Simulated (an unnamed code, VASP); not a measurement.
One calculation of FeCo, two programs

Contents of INCAR:

```
SYSTEM = FeCo
ALGO     = Normal         ! electronic algorithm
EDIFF    = 1E-6           ! SCF threshold, eV
ENCUT    = 600            ! plane-wave cutoff, eV
GGA      = PE             ! functional
GGA_COMPAT= .False.      
ISIF     = 2              ! what is computed and relaxed
ISMEAR   = 0              ! smearing method
ISPIN    = 2              ! spin polarisation
LASPH    = .True.         ! aspherical terms in the spheres
LCHARG   = .False.        ! write CHGCAR
LMAXMIX  = 4              ! l up to which the mixer works
LORBIT   = 11             ! projections on sites
LREAL    = .False.        ! projectors in reciprocal space
LWAVE    = .False.        ! write WAVECAR
MAGMOM   = -4 -3          ! initial moments
NBANDS   = 20             ! bands
NELM     = 200            ! most SCF steps
PREC     = Accurate       ! precision mode
SIGMA    = 0.1            ! smearing width, eV
```

The input KPOINTS:

```
k-points
0
Gamma
  6 6 6
  0 0 0
```

POSCAR

```
FeCo
1.0
    2.8570001100      0.0000000000      0.0000000000
    0.0000000000      2.8570001100      0.0000000000
    0.0000000000      0.0000000000      2.8570001100
Fe Co
1 1
Direct
    0.5000000000      0.5000000000      0.5000000000
    0.0000000000      0.0000000000      0.0000000000
```

Input for the unnamed code:

```yaml
crystal:
  lattice:
    - [2.85700011, 0.0, 0.0]
    - [0.0, 2.85700011, 0.0]
    - [0.0, 0.0, 2.85700011]
  atoms:
    - { symbol: Fe, position: [0.5, 0.5, 0.5], spin: -4.0 }
    - { symbol: Co, position: [0.0, 0.0, 0.0], spin: -3.0 }
basis:
  ecutwfc: 420
kpoints:
  mp_grid: { grid: [6, 6, 6] }
hamiltonian:
  xc: pbe
scf:
  occupations: { method: gaussian, width: 0.1 }
  lower_state_search: "off"
output:
  forces: true
  stress: true
  eigenvalues: true
  populations: true
magnetization:
  spin_polarized: true
```

Alike in both runs: task single point; functional PBE; k mesh 6 × 6 × 6; occupations gaussian, width 0.1 eV; collinear spin.

|  | VASP | unnamed code |
| --- | --- | --- |
| version | VASP 6.6.1 | unnamed code |
| potentials or method | VASP PAW PBE potentials, release 64 (Fe, Co) | scalar-relativistic, plane waves, PAW |
| plane-wave cutoff (eV) | 600 | 420 |
| valence electrons in the cell | 17 | 33 |

The unnamed code gave:

```
gap on the k mesh at the Fermi level (eV)                     : none
pressure (GPa)                                                : -1.0
net moment per atom (μB)                                      : 2.36
size of the moment on the site where the two differ most (μB) : 1.90
```

**Question.** What did VASP give for the same quantities?

**Answer.** gap on the k mesh at the Fermi level (eV): none; pressure (GPa): -1.6; net moment per atom (μB): 2.36; size of the moment on the site where the two differ most (μB): 1.84.

Site moments also hang on the region over which each program counts them. A gap of «none» marks a metal or a gap that the smearing closes. VASP's potentials hold 17 valence electrons a cell and the unnamed code's 33, so a difference there can come from the potentials and not from the codes.

The k mesh is coarse, so the values compare programs but aren't converged.

Run times:

- unnamed code: 10 s of wall time on 1 thread of an Intel Xeon at 2.5 GHz (Skylake/Cascade Lake), started by `dft run input.yaml --threads 1 --pin off --max-ram 2560MiB --backend cpu --events-out ev --progress --plain --runs-dir out`.

Each time is that of a single run on a host shared with other jobs, which can slow it. A time includes anything else that the run computed. The unnamed code was a development build.
